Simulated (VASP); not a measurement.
# SnO2 (Cmmm) in VASP: single point with PBE

Aim: the single point of SnO2 with PBE.

All numbers are computed with VASP 6.6.1; they aren't measurements. Logs are shortened: lines on timing, memory, paths and dates and some standing lists are left out, and cuts for length are marked.

**1. The cell of the first run**

It takes space group Cmmm (No. 65, orthorhombic). The conventional cell has a = 3.507 Å, b = 8.487 Å, c = 3.455 Å, α = 90.00°, β = 90.00°, γ = 90.00°. Sn (site symmetry mmm) has 8 O at 2.58 Å and 4 Sn at 3.45 to 3.51 Å within 3.6 Å. O (site symmetry m2m) has 1 O at 1.52 Å within 2.0 Å.

The cell was generated, and may not be a known phase.

**2. Single point, PBE**

INCAR

```
SYSTEM = SnO2
PREC     = Accurate       ! precision mode
ENCUT    = 1340           ! plane-wave cutoff, eV
EDIFF    = 1E-6           ! SCF threshold, eV
ISMEAR   = 0              ! smearing method
SIGMA    = 0.15           ! smearing width, eV
LREAL    = .False.        ! projectors in reciprocal space
LASPH    = .True.         ! aspherical terms in the spheres
NELM     = 120            ! most SCF steps
ALGO     = Normal         ! electronic algorithm
ISIF     = 2              ! what is computed and relaxed
LWAVE    = .False.        ! write WAVECAR
LCHARG   = .False.        ! write CHGCAR
GGA      = PE             ! functional
NBANDS   = 20             ! bands
GGA_COMPAT= .False.
```

KPOINTS

```
Automatic mesh
0
Gamma
  4 4 4
  0 0 0
```

POSCAR

```
SnO2
1.0
    1.7536799854     -4.2435333962      0.0000000000
    1.7536799854      4.2435333962      0.0000000000
    0.0000000000      0.0000000000      3.4548799521
Sn O
1 2
Direct
    0.5000000000      0.5000000000      0.0000000000
    0.0895349515      0.9104650485      0.5000000000
    0.9104650485      0.0895349515      0.5000000000
```

Potentials or basis: VASP PAW PBE potentials, release 64 (Sn_d, O_h).

The run is started by

```console
$ cat potpaw_PBE.64/Sn_d/POTCAR potpaw_PBE.64/O_h/POTCAR > POTCAR
$ mpirun -np 1 vasp_std > vasp.out
```

OUTCAR:

```text
SYSTEM = SnO2
   PREC = Accurate
   ENCUT = 1340
   EDIFF = 1E-6
   ISMEAR = 0
   LREAL = .False.
   LASPH = .True.
   NELM = 120
   ISIF = 2
   GGA = PE

 ion  position               nearest neighbor table
   1  0.500  0.500  0.000-   2 2.58   2 2.58   3 2.58   3 2.58   2 2.58   2 2.58   3 2.58   3 2.58

   2  0.090  0.910  0.500-   3 1.52   1 2.58   1 2.58   1 2.58   1 2.58
   3  0.910  0.090  0.500-   2 1.52   1 2.58   1 2.58   1 2.58   1 2.58

  LATTYP: Found a base centered orthorhombic cell.
 ALAT       =     3.5073599708
 B/A-ratio  =     2.4197877786
 C/A-ratio  =     0.9850371735

  Lattice vectors:

 A1 = (   1.7536799854,  -4.2435333962,   0.0000000000)
 A2 = (   1.7536799854,   4.2435333962,   0.0000000000)
 A3 = (   0.0000000000,   0.0000000000,   3.4548799521)

Analysis of symmetry for initial positions (statically):
=====================================================================
 Subroutine PRICEL returns:
 Original cell was already a primitive cell.

 Routine SETGRP: Setting up the symmetry group for a
 base centered orthorhombic supercell.

 Subroutine GETGRP returns: Found  8 space group operations
 (whereof  8 operations were pure point group operations)
 out of a pool of  8 trial point group operations.

The static configuration has the point symmetry D_2h.

Analysis of symmetry for dynamics (positions and initial velocities):
=====================================================================
 Subroutine PRICEL returns:
 Original cell was already a primitive cell.

 Routine SETGRP: Setting up the symmetry group for a
 base centered orthorhombic supercell.

 Subroutine GETGRP returns: Found  8 space group operations
 (whereof  8 operations were pure point group operations)
 out of a pool of  8 trial point group operations.

The dynamic configuration has the point symmetry D_2h.

 Subroutine INISYM returns: Found  8 space group operations
 (whereof  8 operations are pure point group operations),
 and found     1 'primitive' translations

----------------------------------------------------------------------------------------

                                     Primitive cell

  volume of cell :      51.4210

  direct lattice vectors                    reciprocal lattice vectors
     1.753679985 -4.243533396  0.000000000     0.285114733 -0.117826338  0.000000000
     1.753679985  4.243533396  0.000000000     0.285114733  0.117826338  0.000000000
     0.000000000  0.000000000  3.454879952     0.000000000  0.000000000  0.289445658

  length of vectors
     4.591619450  4.591619450  3.454879952     0.308501956  0.308501956  0.289445658

  position of ions in fractional coordinates (direct lattice)
     0.500000000  0.500000000  0.000000000
     0.089534951  0.910465049  0.500000000
     0.910465049  0.089534951  0.500000000

  ion indices of the primitive-cell ions
   primitive index   ion index
                 1           1
                 2           2
                 3           3

----------------------------------------------------------------------------------------

 KPOINTS: Automatic mesh

Automatic generation of k-mesh.
 Grid dimensions read from file:
 generate k-points for:    4    4    4

 Generating k-lattice:

  Cartesian coordinates                     Fractional coordinates (reciprocal lattice)
     0.071278683 -0.029456584  0.000000000     0.250000000  0.000000000  0.000000000
     0.071278683  0.029456584  0.000000000     0.000000000  0.250000000  0.000000000
     0.000000000  0.000000000  0.072361414     0.000000000  0.000000000  0.250000000

  Length of vectors
     0.077125489  0.077125489  0.072361414

  Shift w.r.t. Gamma in fractional coordinates (k-lattice)
     0.000000000  0.000000000  0.000000000

 Subroutine IBZKPT returns following result:
 ===========================================

 Found     21 irreducible k-points:

 Following reciprocal coordinates:
            Coordinates               Weight
  0.000000  0.000000  0.000000      1.000000
  0.250000 -0.000000  0.000000      4.000000
  0.500000 -0.000000  0.000000      2.000000
  0.250000  0.250000  0.000000      2.000000
  0.500000  0.250000  0.000000      4.000000
 -0.250000  0.250000  0.000000      2.000000
[... 13 lines left out ...]
 -0.250000  0.250000  0.500000      2.000000
  0.500000  0.500000  0.500000      1.000000
   k-points           NKPTS =     21   k-points in BZ     NKDIM =     21   number of bands    NBANDS=     20
   number of dos      NEDOS =    301   number of ions     NIONS =      3
   total plane-waves  NPLWV = 131712
   dimension x,y,z NGX =    56 NGY =   56 NGZ =   42
   dimension x,y,z NGXF=   112 NGYF=  112 NGZF=   84
   ions per type =               1   2
   NGX,Y,Z   is equivalent  to a cutoff of  20.28, 20.28, 20.21 a.u.
   NGXF,Y,Z  is equivalent  to a cutoff of  40.55, 40.55, 40.42 a.u.
 SYSTEM =  SnO2
   PREC   = accura    normal or accurate (medium, high low for compatibility)
   ISTART =      0    job   : 0-new  1-cont  2-samecut
   ICHARG =      2    charge: 1-file 2-atom 10-const
   ISPIN  =      1    spin polarized calculation?
   LNONCOLLINEAR =      F non collinear calculations
   LSORBIT =      F    spin-orbit coupling
   LASPH  =      T    aspherical Exc in radial PAW
   ENCUT  = 1340.0 eV  98.49 Ry    9.92 a.u.  13.70 13.70 10.31*2*pi/ulx,y,z
   NELM   =    120;   NELMIN=  2; NELMDL= -5     # of ELM steps
   EDIFF  = 0.1E-05   stopping-criterion for ELM
   LREAL  =      F    real-space projection
   EDIFFG = 0.1E-04   stopping-criterion for IOM
   NSW    =      0    number of steps for IOM
   IBRION =     -1    ionic relax: 0-MD 1-quasi-New 2-CG
   NFREE  =      0    steps in history (QN), initial steepest desc. (CG)
   ISIF   =      2    stress and relaxation
   ISYM   =      2    0-nonsym 1-usesym 2-fastsym
   POTIM  = 0.5000    time-step for ionic-motion
   TEBEG  =    0.0;   TEEND  =   0.0 temperature during run
   PSTRESS=    0.0 pullay stress
   NELECT =      26.0000    total number of electrons
   NUPDOWN=      -1.0000    fix difference up-down
   EMIN   =  10.00;   EMAX   =-10.00  energy-range for DOS
   EFERMI =   0.00;   METHOD = LEGACY
   ISMEAR =     0;   SIGMA  =   0.15  broadening in eV -4-tet -1-fermi 0-gaus
   EFERMI_NEDOS =   21; number of points for ismear=-14 and -15
   IALGO  =     38    algorithm
   IMIX   =      4    mixing-type and parameters
     AMIX     =   0.40;   BMIX     =  1.00
     AMIX_MAG =   1.60;   BMIX_MAG =  1.00
  volume/ion in A,a.u.               =      17.14       115.67
  Fermi-wavevector in a.u.,A,eV,Ry     =   1.304224  2.464627 23.143526  1.701001
  Thomas-Fermi vector in A             =   2.435174
   LORBIT       =      0    0 simple, 1 ext, 2 COOP (PROOUT), +10 PAW based schemes
   GGA     = PE    functional components
   LHFCALC =     F    Hartree Fock is set to
   AEXX    =    0.0000 exact exchange contribution
   IVDW    =     0    specifies the selected vdW correction
   LEPSILON=     F    determine dielectric tensor
   LRPA    =     F    only Hartree local field effects (RPA)
 non-spin polarized calculation
 Gauss-broadening in eV      SIGMA  =   0.15
  energy-cutoff  :     1340.00
  volume of cell :       51.42
 maximum number of plane-waves:      5780
 NGX is ok and might be reduce to    56

 number of electron      26.0000001 magnetization

 Free energy of the ion-electron system (eV)
  ---------------------------------------------------
  ext. energy  EPLUGINS =         0.00000000
  ---------------------------------------------------
  free energy    TOTEN  =       -14.74167601 eV

  energy without entropy =      -14.74018839  energy(sigma->0) =      -14.74093220

 E-fermi :   4.3210     XC(G=0):  -9.4483

 val. band max:        4.0960032334   @ k =  -0.2500   0.2500   0.5000
 cond. band min:       4.4544039271   @ k =   0.5000   0.5000   0.0000
 fundamental gap:      0.3584006937
 Fermi energy:         4.3210290116

 k-point     1 :       0.0000    0.0000    0.0000
  band No.  band energies     occupation
      1     -17.4563      2.00000
      2     -16.8978      2.00000
      3     -16.7626      2.00000
      4     -16.7586      2.00000
      5     -16.7575      2.00000
      6     -16.4860      2.00000
[... 12 lines left out ...]
     19      12.2887      0.00000
     20      17.2278      0.00000

 k-point     2 :       0.2500   -0.0000    0.0000
  band No.  band energies     occupation
      1     -17.2706      2.00000
      2     -16.8651      2.00000
      3     -16.7874      2.00000
      4     -16.7846      2.00000
      5     -16.7553      2.00000
      6     -16.5711      2.00000
[... 12 lines left out ...]
     19      15.0151      0.00000
     20      15.1529      0.00000

 k-point     3 :       0.5000   -0.0000    0.0000
  band No.  band energies     occupation
      1     -16.9455      2.00000
      2     -16.8676      2.00000
      3     -16.8120      2.00000
      4     -16.8104      2.00000
      5     -16.7575      2.00000
      6     -16.7530      2.00000
[... 12 lines left out ...]
     19      17.1506      0.00000
     20      17.4249      0.00000

 k-point     4 :       0.2500    0.2500    0.0000
  band No.  band energies     occupation
      1     -16.9459      2.00000
      2     -16.8674      2.00000
      3     -16.8120      2.00000
      4     -16.8103      2.00000
      5     -16.7574      2.00000
      6     -16.7530      2.00000
[... 360 lines left out ...]
 k-point    20 :      -0.2500    0.2500    0.5000
  band No.  band energies     occupation
      1     -16.9345      2.00000
      2     -16.8517      2.00000
      3     -16.8187      2.00000
      4     -16.8148      2.00000
      5     -16.7578      2.00000
      6     -16.7512      2.00000
[... 12 lines left out ...]
     19      14.6590      0.00000
     20      17.7777      0.00000

 k-point    21 :       0.5000    0.5000    0.5000
  band No.  band energies     occupation
      1     -16.9090      2.00000
      2     -16.8518      2.00000
      3     -16.8189      2.00000
      4     -16.8185      2.00000
      5     -16.7556      2.00000
      6     -16.7501      2.00000
[... 12 lines left out ...]
     19      17.2235      0.00000
     20      18.8883      0.00000

------------------------ aborting loop because EDIFF is reached ----------------------------------------

  FORCE on cell =-STRESS in cart. coord.  units (eV):
  Direction    XX          YY          ZZ          XY          YZ          ZX
  --------------------------------------------------------------------------------------
  -------------------------------------------------------------------------------------
  Total       -0.0378789      0.0899598      0.0254239      0.0000000      0.0000000      0.0000000
  in kB       -1.1802323      2.8029668      0.7921573      0.0000000      0.0000000      0.0000000
  external PRESSURE =       0.8049640 kB  Pullay stress =       0.0000000 kB

 VOLUME and BASIS-vectors are now :
 -----------------------------------------------------------------------------
  energy-cutoff  :     1340.00
  volume of cell :       51.42
      direct lattice vectors                 reciprocal lattice vectors
     1.753679985 -4.243533396  0.000000000     0.285114733 -0.117826338  0.000000000
     1.753679985  4.243533396  0.000000000     0.285114733  0.117826338  0.000000000
     0.000000000  0.000000000  3.454879952     0.000000000  0.000000000  0.289445658

 POSITION                                       TOTAL-FORCE (eV/Angst)
 -----------------------------------------------------------------------------------
      1.75368      0.00000      0.00000        -0.000000     -0.000000     -0.000000
      1.75368      3.48364      1.72744         0.000000     -0.040702      0.000000
      1.75368     -3.48364      1.72744         0.000000      0.040702     -0.000000
 -----------------------------------------------------------------------------------
    total drift:                                0.000000     -0.000000      0.000000

  FREE ENERGIE OF THE ION-ELECTRON SYSTEM (eV)
  ---------------------------------------------------
  free  energy   TOTEN  =       -14.7416760119 eV

  energy  without entropy=      -14.7401883932  energy(sigma->0) =      -14.74093220
```

Wall time 1.9 min (1 thread of AMD EPYC 7R43 (Zen 3), shared host); peak memory 0.35 GiB.

What came out:

```yaml
Free_energy: -14.7417 eV
Pressure: 0.1 GPa
Largest_force: 0.041 eV/Å
Band_gap_on_the_k_mesh: 0.36 eV (least direct gap 0.81 eV)
```

Forces on the atoms (eV/Å):
```
Sn   0.000  0.000  0.000
O    0.000 -0.041  0.000
O    0.000  0.041  0.000
```

Stress tensor (GPa, compression positive):
```
-0.12  0.00  0.00
 0.00  0.28  0.00
 0.00  0.00  0.08
```

Caveat: the k points lie up to 0.48 Å⁻¹ apart; semilocal functionals underestimate gaps, and a narrow one can read as zero; spin-orbit coupling is left out, which moves the levels of the heavy elements.
